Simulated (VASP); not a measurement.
# HfS2: single point with LDA

HfS2, a slab with vacuum:

```xyz
3
Lattice="3.5159 0.0000 0.0000 -1.7580 3.0449 0.0000 0.0000 0.0000 24.5000" Properties=species:S:1:pos:R:3 pbc="T T T"
S     0.0000    2.0299   14.1529
S     0.0000    0.0000   17.0819
Hf    1.7580    1.0150   15.6231
```

```
Program                : VASP 6.6.1
Task                   : single point
Functional             : LDA
Potentials or basis    : VASP PAW LDA potentials, release 64 (S, Hf_pv)
Cutoff                 : 400 eV
k mesh                 : 12 × 12 × 1
Occupations            : gaussian, width 0.04 eV
Spin                   : no spin polarisation
Dipole correction      : yes
Further INCAR settings : ALGO = Normal; EDIFF = 1e-06; NBANDS = 18; NELMDL = -8
```

- Largest force: 0.142 eV/Å
- Band gap on the k mesh: 0.80 eV (least direct gap 1.86 eV)

Forces on the atoms (eV/Å):
```
S    0.000  0.000  0.142
S    0.000  0.000 -0.031
Hf   0.000  0.000 -0.111
```

Levels at points of the mesh, in eV from the valence-band top:
| k point | band 7 | band 8 | band 9 | band 10 | band 11 | band 12 | band 13 | band 14 | band 15 | band 16 |
| --- | --- | --- | --- | --- | --- | --- | --- | --- | --- | --- |
| (0.00, 0.00, 0.00) | -2.76 | -2.76 | -1.27 | 0.00 | 0.00 | 1.86 | 1.86 | 2.45 | 5.29 | 5.69 |
| (0.50, 0.00, 0.00) | -3.37 | -2.74 | -2.65 | -1.55 | -1.08 | 0.80 | 4.25 | 4.47 | 6.00 | 6.15 |

It took 2.3 min on 1 thread of Intel Xeon 8259CL (shared host), peak memory 0.25 GiB.

Caveat: spin-orbit coupling is left out, which moves the levels of the heavy elements.
